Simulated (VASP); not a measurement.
# ZrS2 in VASP: single point with LDA

Aim: the single point of ZrS2 with LDA.

Everything below comes from runs of VASP 6.6.1. Logs are shortened: lines on timing, memory, paths and dates and some standing lists are left out, and cuts for length are marked.

### Step 1. The cell of the first run

The cell holds a slab with vacuum, 9 atoms: a = 6.277 Å, b = 6.277 Å, c = 20.900 Å, α = 90.00°, β = 90.00°, γ = 120.00°.

### Step 2. Single point, LDA

Input file INCAR:

```
SYSTEM = ZrS2
PREC = Accurate ; ENCUT = 400
EDIFF = 1E-6 ; ISMEAR = 0
SIGMA = 0.04 ; LREAL = .FALSE.
LASPH = .TRUE. ; NELM = 120
ALGO = Normal ; ISIF = 2
LWAVE = .FALSE. ; LCHARG = .FALSE.
LDIPOL = .TRUE. ; IDIPOL = 3
DIPOL = 0.5 0.5 0.426 ; GGA = CA
NBANDS = 46 ; GGA_COMPAT = .FALSE.
NELMDL = -8
```

Input file KPOINTS:

```
regular mesh
0
G
  6 6 1
  0 0 0
```

Input file POSCAR:

```
ZrS2
1.0
    0.0000000285      6.2768840922      0.0000000000
   -5.4359410947     -3.1384420214      0.0000000000
    0.0000000000      0.0000000000     20.9000000000
S Zr
6 3
Direct
    0.6666670000      0.6666670000      0.3576895165
    0.3352065029      0.9997878604      0.3576946865
    1.0020960765      0.3352731926      0.3577014239
    0.3339707468      0.3323222787      0.4951079239
    1.0004430320      0.6679768304      0.4951221808
    0.6695709794      1.0014343555      0.4951092580
    0.3346769230      0.6672391286      0.4269942405
    0.0013206529      0.0005735549      0.4255286591
    0.6679642003      0.3339132456      0.4257396289
```

Potentials or basis: VASP PAW LDA potentials, release 64 (S, Zr_sv).

Command:

```console
$ cat potpaw_LDA.64/S/POTCAR potpaw_LDA.64/Zr_sv/POTCAR > POTCAR
$ mpirun -np 1 vasp_std > vasp.out
```

OUTCAR:

```text
SYSTEM = ZrS2
   PREC = Accurate
   ENCUT = 400
   EDIFF = 1E-6
   ISMEAR = 0
   LREAL = .FALSE.
   LASPH = .TRUE.
   NELM = 120
   ISIF = 2
   GGA = CA
   NELMDL = -8

 ion  position               nearest neighbor table
   1  0.667  0.667  0.358-   9 2.53   8 2.53   7 2.54
   2  0.335  1.000  0.358-   9 2.53   8 2.53   7 2.54
   3  0.002  0.335  0.358-   9 2.53   8 2.53   7 2.54
   4  0.334  0.332  0.495-   7 2.54   8 2.54   9 2.54
   5  0.000  0.668  0.495-   7 2.54   8 2.54   9 2.55
   6  0.670  0.001  0.495-   7 2.54   8 2.54   9 2.55
   7  0.335  0.667  0.427-   6 2.54   4 2.54   5 2.54   3 2.54   2 2.54   1 2.54   9 3.62   8 3.62
                             8 3.62   9 3.62   8 3.62   9 3.62
   8  0.001  0.001  0.426-   2 2.53   1 2.53   3 2.53   6 2.54   5 2.54   4 2.54   9 3.62   9 3.62
                             7 3.62   7 3.62   9 3.62   7 3.62
   9  0.668  0.334  0.426-   1 2.53   3 2.53   2 2.53   4 2.54   6 2.55   5 2.55   7 3.62   8 3.62
                             8 3.62   7 3.62   8 3.62   7 3.62

  LATTYP: Found a hexagonal cell.
 ALAT       =     6.2768840922
 C/A-ratio  =     3.3296775427

  Lattice vectors:

 A1 = (   0.0000000285,   6.2768840922,   0.0000000000)
 A2 = (  -5.4359410947,  -3.1384420214,   0.0000000000)
 A3 = (   0.0000000000,   0.0000000000,  20.9000000000)

Analysis of symmetry for initial positions (statically):
=====================================================================
 Subroutine PRICEL returns:
 Original cell was already a primitive cell.

 Routine SETGRP: Setting up the symmetry group for a
 hexagonal supercell.

 Subroutine GETGRP returns: Found  1 space group operations
 (whereof  1 operations were pure point group operations)
 out of a pool of 24 trial point group operations.

The static configuration has the point symmetry C_1 .

Analysis of symmetry for dynamics (positions and initial velocities):
=====================================================================
 Subroutine PRICEL returns:
 Original cell was already a primitive cell.

 Routine SETGRP: Setting up the symmetry group for a
 hexagonal supercell.

 Subroutine GETGRP returns: Found  1 space group operations
 (whereof  1 operations were pure point group operations)
 out of a pool of 24 trial point group operations.

The dynamic configuration has the point symmetry C_1 .

 Subroutine INISYM returns: Found  1 space group operations
 (whereof  1 operations are pure point group operations),
 and found     1 'primitive' translations

----------------------------------------------------------------------------------------

                                     Primitive cell

  volume of cell :     713.1241

  direct lattice vectors                    reciprocal lattice vectors
     0.000000029  6.276884092  0.000000000    -0.091980393  0.159314715  0.000000000
    -5.435941095 -3.138442021  0.000000000    -0.183960787  0.000000001  0.000000000
     0.000000000  0.000000000 20.900000000     0.000000000  0.000000000  0.047846890

  length of vectors
     6.276884092  6.276884092 20.900000000     0.183960787  0.183960787  0.047846890

  position of ions in fractional coordinates (direct lattice)
     0.666667000  0.666667000  0.357689517
     0.335206503  0.999787860  0.357694686
     0.002096077  0.335273193  0.357701424
     0.333970747  0.332322279  0.495107924
     0.000443032  0.667976830  0.495122181
     0.669570979  0.001434356  0.495109258
     0.334676923  0.667239129  0.426994241
     0.001320653  0.000573555  0.425528659
     0.667964200  0.333913246  0.425739629

  ion indices of the primitive-cell ions
   primitive index   ion index
                 1           1
                 2           2
                 3           3
                 4           4
                 5           5
                 6           6
                 7           7
                 8           8
                 9           9

----------------------------------------------------------------------------------------

 KPOINTS: regular mesh

Automatic generation of k-mesh.
 Grid dimensions read from file:
 generate k-points for:    6    6    1

 Generating k-lattice:

  Cartesian coordinates                     Fractional coordinates (reciprocal lattice)
    -0.015330065  0.026552453  0.000000000     0.166666667 -0.000000000  0.000000000
    -0.030660131  0.000000000  0.000000000     0.000000000  0.166666667  0.000000000
     0.000000000  0.000000000  0.047846890     0.000000000  0.000000000  1.000000000

  Length of vectors
     0.030660131  0.030660131  0.047846890

  Shift w.r.t. Gamma in fractional coordinates (k-lattice)
     0.000000000  0.000000000  0.000000000

 Subroutine IBZKPT returns following result:
 ===========================================

 Found     20 irreducible k-points:

 Following reciprocal coordinates:
            Coordinates               Weight
  0.000000  0.000000  0.000000      1.000000
  0.166667  0.000000  0.000000      2.000000
  0.000000  0.166667  0.000000      2.000000
 -0.166667  0.166667  0.000000      2.000000
  0.333333  0.000000  0.000000      2.000000
  0.000000  0.333333  0.000000      2.000000
[... 12 lines left out ...]
  0.500000 -0.166667  0.000000      2.000000
  0.333333  0.333333  0.000000      2.000000
   k-points           NKPTS =     20   k-points in BZ     NKDIM =     20   number of bands    NBANDS=     46
   number of dos      NEDOS =    301   number of ions     NIONS =      9
   total plane-waves  NPLWV = 246960
   dimension x,y,z NGX =    42 NGY =   42 NGZ =  140
   dimension x,y,z NGXF=    84 NGYF=   84 NGZF=  280
   ions per type =               6   3
   NGX,Y,Z   is equivalent  to a cutoff of  11.12, 11.12, 11.14 a.u.
   NGXF,Y,Z  is equivalent  to a cutoff of  22.25, 22.25, 22.27 a.u.
 SYSTEM =  ZrS2
   PREC   = accura    normal or accurate (medium, high low for compatibility)
   ISTART =      0    job   : 0-new  1-cont  2-samecut
   ICHARG =      2    charge: 1-file 2-atom 10-const
   ISPIN  =      1    spin polarized calculation?
   LNONCOLLINEAR =      F non collinear calculations
   LSORBIT =      F    spin-orbit coupling
   LASPH  =      T    aspherical Exc in radial PAW
   ENCUT  =  400.0 eV  29.40 Ry    5.42 a.u.  10.24 10.24 34.08*2*pi/ulx,y,z
   NELM   =    120;   NELMIN=  2; NELMDL= -8     # of ELM steps
   EDIFF  = 0.1E-05   stopping-criterion for ELM
   LREAL  =      F    real-space projection
[... 7 lines left out ...]
   TEBEG  =    0.0;   TEEND  =   0.0 temperature during run
   PSTRESS=    0.0 pullay stress
   NELECT =      72.0000    total number of electrons
   NUPDOWN=      -1.0000    fix difference up-down
   EMIN   =  10.00;   EMAX   =-10.00  energy-range for DOS
   EFERMI =   0.00;   METHOD = LEGACY
   ISMEAR =     0;   SIGMA  =   0.04  broadening in eV -4-tet -1-fermi 0-gaus
   EFERMI_NEDOS =   21; number of points for ismear=-14 and -15
   IALGO  =     38    algorithm
   IMIX   =      4    mixing-type and parameters
     AMIX     =   0.40;   BMIX     =  1.00
     AMIX_MAG =   1.60;   BMIX_MAG =  1.00
  volume/ion in A,a.u.               =      79.24       534.71
  Fermi-wavevector in a.u.,A,eV,Ry     =   0.762308  1.440554  7.906534  0.581114
  Thomas-Fermi vector in A             =   1.861741
   LORBIT       =      0    0 simple, 1 ext, 2 COOP (PROOUT), +10 PAW based schemes
   GGA     = CA    functional components
   LHFCALC =     F    Hartree Fock is set to
   AEXX    =    0.0000 exact exchange contribution
   IVDW    =     0    specifies the selected vdW correction
   LEPSILON=     F    determine dielectric tensor
   LRPA    =     F    only Hartree local field effects (RPA)
 non-spin polarized calculation
 Gauss-broadening in eV      SIGMA  =   0.04
  energy-cutoff  :      400.00
  volume of cell :      713.12
 maximum number of plane-waves:     12980
 NGX is ok and might be reduce to    42
   NGX = 21   NGY = 21   NGZ = 69

 dipolmoment           0.000000      0.000000     -0.000000 electrons x Angstroem

 number of electron      72.0000002 magnetization

 dipolmoment           0.000000      0.000000      0.007924 electrons x Angstroem

 Free energy of the ion-electron system (eV)
  ---------------------------------------------------
  ext. energy  EPLUGINS =         0.00000000
  ---------------------------------------------------
  free energy    TOTEN  =       -69.73947747 eV

  energy without entropy =      -69.73947747  energy(sigma->0) =      -69.73947747

 E-fermi :  -3.0961     XC(G=0):  -3.2451

 val. band max:       -3.4037059006   @ k =   0.0000   0.0000   0.0000
 cond. band min:      -2.3945923623   @ k =   0.0000   0.5000   0.0000
 fundamental gap:      1.0091135383
 Fermi energy:        -3.0960970810

 k-point     1 :       0.0000    0.0000    0.0000
  band No.  band energies     occupation
      1     -51.8882      2.00000
      2     -51.8626      2.00000
      3     -51.8600      2.00000
      4     -30.1841      2.00000
      5     -30.1840      2.00000
      6     -30.1818      2.00000
[... 38 lines left out ...]
     45      -0.2384      0.00000
     46       2.0978      0.00000

 k-point     2 :       0.1667    0.0000    0.0000
  band No.  band energies     occupation
      1     -51.8861      2.00000
      2     -51.8637      2.00000
      3     -51.8611      2.00000
      4     -30.2331      2.00000
      5     -30.2192      2.00000
      6     -30.1357      2.00000
[... 38 lines left out ...]
     45       0.0365      0.00000
     46       1.4691      0.00000

 k-point     3 :       0.0000    0.1667    0.0000
  band No.  band energies     occupation
      1     -51.8861      2.00000
      2     -51.8637      2.00000
      3     -51.8611      2.00000
      4     -30.2331      2.00000
      5     -30.2192      2.00000
      6     -30.1357      2.00000
[... 38 lines left out ...]
     45       0.0365      0.00000
     46       1.4691      0.00000

 k-point     4 :      -0.1667    0.1667    0.0000
  band No.  band energies     occupation
      1     -51.8861      2.00000
      2     -51.8637      2.00000
      3     -51.8611      2.00000
      4     -30.2331      2.00000
      5     -30.2192      2.00000
      6     -30.1357      2.00000
[... 724 lines left out ...]
     45       0.2529      0.00000
     46       1.2405      0.00000

 k-point    19 :       0.5000   -0.1667    0.0000
  band No.  band energies     occupation
      1     -51.8763      2.00000
      2     -51.8695      2.00000
      3     -51.8652      2.00000
      4     -30.2577      2.00000
      5     -30.2028      2.00000
      6     -30.1305      2.00000
[... 38 lines left out ...]
     45       0.2529      0.00000
     46       1.2405      0.00000

 k-point    20 :       0.3333    0.3333    0.0000
  band No.  band energies     occupation
      1     -51.8725      2.00000
      2     -51.8704      2.00000
      3     -51.8680      2.00000
      4     -30.2056      2.00000
      5     -30.2048      2.00000
      6     -30.2041      2.00000
[... 38 lines left out ...]
     45       0.0587      0.00000
     46       1.8546      0.00000

------------------------ aborting loop because EDIFF is reached ----------------------------------------

 vacuum level on the upper side and lower side of the slab       (xc-potential included)        -0.102        -0.143

  FORCE on cell =-STRESS in cart. coord.  units (eV):
  Direction    XX          YY          ZZ          XY          YZ          ZX
  --------------------------------------------------------------------------------------
  -------------------------------------------------------------------------------------
  Total       -1.2202438     -1.2199735     -0.3526353      0.0001690     -0.0008017      0.0003276
  in kB       -2.7415241     -2.7409168     -0.7922664      0.0003796     -0.0018013      0.0007360
  external PRESSURE =      -2.0915691 kB  Pullay stress =       0.0000000 kB

 VOLUME and BASIS-vectors are now :
 -----------------------------------------------------------------------------
  energy-cutoff  :      400.00
  volume of cell :      713.12
      direct lattice vectors                 reciprocal lattice vectors
     0.000000029  6.276884092  0.000000000    -0.091980393  0.159314715  0.000000000
    -5.435941095 -3.138442021  0.000000000    -0.183960787  0.000000001  0.000000000
     0.000000000  0.000000000 20.900000000     0.000000000  0.000000000  0.047846890

 POSITION                                       TOTAL-FORCE (eV/Angst)
 -----------------------------------------------------------------------------------
     -3.62396      2.09230      7.47571        -0.012402     -0.003221     -0.028139
     -5.43479     -1.03372      7.47582         0.007831     -0.008665     -0.028261
     -1.82253     -1.03908      7.47596         0.004545      0.011920     -0.028821
     -1.80648      1.05332     10.34776        -0.020192      0.010571     -0.077510
     -3.63108     -2.09363     10.34805         0.021022      0.012598     -0.080803
     -0.00780      4.19832     10.34778        -0.000731     -0.023415     -0.078407
     -3.62707      0.00664      8.92418        -0.000405     -0.002492      0.091704
     -0.00312      0.00649      8.89355         0.000379      0.000101      0.098571
     -1.81513      3.14477      8.89796        -0.000045      0.002602      0.131665
 -----------------------------------------------------------------------------------
    total drift:                                0.000071     -0.000146      0.000038

  FREE ENERGIE OF THE ION-ELECTRON SYSTEM (eV)
  ---------------------------------------------------
  free  energy   TOTEN  =       -69.7394774742 eV

  energy  without entropy=      -69.7394774742  energy(sigma->0) =      -69.73947747

 vacuum level on the upper side and lower side of the slab         3.048         3.005
```

Run time: 16 min. Hardware: 1 thread of Intel Xeon Platinum 8259CL at 2.50GHz (Skylake/Cascade Lake), shared host; peak memory 0.61 GiB.

Results:

```yaml
Free_energy: -69.7395 eV
Largest_force: 0.132 eV/Å
Band_gap_on_the_k_mesh: 1.01 eV
```

Forces on the atoms (eV/Å):
```
S   -0.012 -0.003 -0.028
S    0.008 -0.009 -0.028
S    0.005  0.012 -0.029
S   -0.020  0.011 -0.078
S    0.021  0.013 -0.081
S   -0.001 -0.023 -0.078
Zr   0.000 -0.002  0.092
Zr   0.000  0.000  0.099
Zr   0.000  0.003  0.132
```
